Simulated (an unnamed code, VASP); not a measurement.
**Two plane-wave programs on Cd16SeS15**

INCAR

```
SYSTEM = Cd16SeS15
PREC     = Accurate       ! precision mode
ENCUT    = 520            ! plane-wave cutoff, eV
EDIFF    = 1E-6           ! SCF threshold, eV
ISMEAR   = -1             ! smearing method
SIGMA    = 0.01           ! smearing width, eV
LREAL    = Auto         
LASPH    = .TRUE.         ! aspherical terms in the spheres
NELM     = 80             ! most SCF steps
ALGO     = Normal         ! electronic algorithm
ISIF     = 2              ! what is computed and relaxed
LWAVE    = .FALSE.        ! write WAVECAR
LCHARG   = .FALSE.        ! write CHGCAR
GGA      = PE             ! functional
IBRION   = 2              ! ionic algorithm
NSW      = 60             ! ionic steps
EDIFFG   = -0.03          ! ionic threshold
LUSENCCL = .FALSE.
```

The input KPOINTS:

```
Automatic mesh
0
G
  3 3 2
  0 0 0
```

File POSCAR:

```
Cd16SeS15
1.0
    8.3000000000      0.0000000000      0.0000000000
   -4.1500000000      7.1880108514      0.0000000000
    0.0000000000      0.0000000000     13.4740000000
Cd Se S
16 1 15
Direct
    0.1666666666      0.3333333334      0.0000000000
    0.1666666666      0.3333333334      0.5000000000
    0.1666666666      0.8333333334      0.0000000000
    0.1666666666      0.8333333334      0.5000000000
    0.6666666666      0.3333333334      0.0000000000
    0.6666666666      0.3333333334      0.5000000000
    0.6666666666      0.8333333334      0.0000000000
    0.6666666666      0.8333333334      0.5000000000
    0.3333333334      0.1666666666      0.2500000000
    0.3333333334      0.1666666666      0.7500000000
    0.3333333334      0.6666666666      0.2500000000
    0.3333333334      0.6666666666      0.7500000000
    0.8333333334      0.1666666666      0.2500000000
    0.8333333334      0.1666666666      0.7500000000
    0.8333333334      0.6666666666      0.2500000000
    0.8333333334      0.6666666666      0.7500000000
    0.1666666666      0.3333333334      0.1875000000
    0.1666666666      0.3333333334      0.6875000000
    0.1666666666      0.8333333334      0.1875000000
    0.1666666666      0.8333333334      0.6875000000
    0.6666666666      0.3333333334      0.1875000000
    0.6666666666      0.3333333334      0.6875000000
    0.6666666666      0.8333333334      0.1875000000
    0.6666666666      0.8333333334      0.6875000000
    0.3333333334      0.1666666666      0.4375000000
    0.3333333334      0.1666666666      0.9375000000
    0.3333333334      0.6666666666      0.4375000000
    0.3333333334      0.6666666666      0.9375000000
    0.8333333334      0.1666666666      0.4375000000
    0.8333333334      0.1666666666      0.9375000000
    0.8333333334      0.6666666666      0.4375000000
    0.8333333334      0.6666666666      0.9375000000
```

Input for the unnamed code:

```yaml
crystal:
  lattice:
    - [8.3, 0.0, 0.0]
    - [-4.15, 7.1880108514, 0.0]
    - [0.0, 0.0, 13.474]
  atoms:
    - { symbol: Cd, position: [0.1666666666, 0.3333333334, 0.0] }
    - { symbol: Cd, position: [0.1666666666, 0.3333333334, 0.5] }
    - { symbol: Cd, position: [0.1666666666, 0.8333333334, 0.0] }
    - { symbol: Cd, position: [0.1666666666, 0.8333333334, 0.5] }
    - { symbol: Cd, position: [0.6666666666, 0.3333333334, 0.0] }
    - { symbol: Cd, position: [0.6666666666, 0.3333333334, 0.5] }
    - { symbol: Cd, position: [0.6666666666, 0.8333333334, 0.0] }
    - { symbol: Cd, position: [0.6666666666, 0.8333333334, 0.5] }
    - { symbol: Cd, position: [0.3333333334, 0.1666666666, 0.25] }
    - { symbol: Cd, position: [0.3333333334, 0.1666666666, 0.75] }
    - { symbol: Cd, position: [0.3333333334, 0.6666666666, 0.25] }
    - { symbol: Cd, position: [0.3333333334, 0.6666666666, 0.75] }
    - { symbol: Cd, position: [0.8333333334, 0.1666666666, 0.25] }
    - { symbol: Cd, position: [0.8333333334, 0.1666666666, 0.75] }
    - { symbol: Cd, position: [0.8333333334, 0.6666666666, 0.25] }
    - { symbol: Cd, position: [0.8333333334, 0.6666666666, 0.75] }
    - { symbol: Se, position: [0.1666666666, 0.3333333334, 0.1875] }
    - { symbol: S, position: [0.1666666666, 0.3333333334, 0.6875] }
    - { symbol: S, position: [0.1666666666, 0.8333333334, 0.1875] }
    - { symbol: S, position: [0.1666666666, 0.8333333334, 0.6875] }
    - { symbol: S, position: [0.6666666666, 0.3333333334, 0.1875] }
    - { symbol: S, position: [0.6666666666, 0.3333333334, 0.6875] }
    - { symbol: S, position: [0.6666666666, 0.8333333334, 0.1875] }
    - { symbol: S, position: [0.6666666666, 0.8333333334, 0.6875] }
    - { symbol: S, position: [0.3333333334, 0.1666666666, 0.4375] }
    - { symbol: S, position: [0.3333333334, 0.1666666666, 0.9375] }
    - { symbol: S, position: [0.3333333334, 0.6666666666, 0.4375] }
    - { symbol: S, position: [0.3333333334, 0.6666666666, 0.9375] }
    - { symbol: S, position: [0.8333333334, 0.1666666666, 0.4375] }
    - { symbol: S, position: [0.8333333334, 0.1666666666, 0.9375] }
    - { symbol: S, position: [0.8333333334, 0.6666666666, 0.4375] }
    - { symbol: S, position: [0.8333333334, 0.6666666666, 0.9375] }
kpoints:
  mp_grid: { grid: [3, 3, 2] }
scf:
  occupations: { method: fermi_dirac, width: 0.01 }
hamiltonian:
  xc: pbe
  pseudopotentials: { kind: paw }
output:
  forces: true
  stress: true
  populations: true
  efg: { quadrupole_moments_barn: { S: -0.0694 }, contact_densities: true }
  write_density: true
  write_potential: true
  elf: true
  volumetric_format: npy
relax:
  f_tol: 0.03
  max_steps: 40
```

Alike in both runs: task relaxation of the atoms; functional PBE; k mesh 3 × 3 × 2; occupations fermi-dirac, width 0.01 eV; no spin polarisation.

|  | VASP | unnamed code |
| --- | --- | --- |
| version | VASP 6.6.1 | unnamed code |
| potentials or method | VASP PAW PBE potentials, release 64 (Cd, Se, S) | plane-wave PAW, scalar-relativistic |
| plane-wave cutoff (eV) | 520 | 420 |
| valence electrons in the cell | 288 | 426 |

```csv
,VASP,unnamed code,unnamed code less VASP
"gap on the k mesh at the Fermi level, each at its own relaxed structure (eV)",1.16,1.16,-0.005
```

VASP's potentials hold 288 valence electrons a cell and the unnamed code's 426, so a difference there can come from the potentials and not from the codes. The unnamed code's warnings: stress scf threshold loose.

Cost of the runs:

|  | unnamed code | VASP |
| --- | --- | --- |
| wall time | 147 s | not given |
| run on | 4 threads | 1 MPI rank |
| processor | Arm Neoverse V2 | AMD EPYC 7R13 (Zen 3) |
| GPUs | none | 1 NVIDIA H100 GPU |
| launch command | `dft run input.yaml --threads 4 --pin off --max-ram 8192MiB --backend cpu --events-out ev --progress --plain --runs-dir out` | `mpirun -np 1 vasp_std > vasp.out` |

Each time is that of a single run on a shared host, so it is rough. The unnamed code's time covers its whole relaxation, of 4 steps. The unnamed code was a development build.
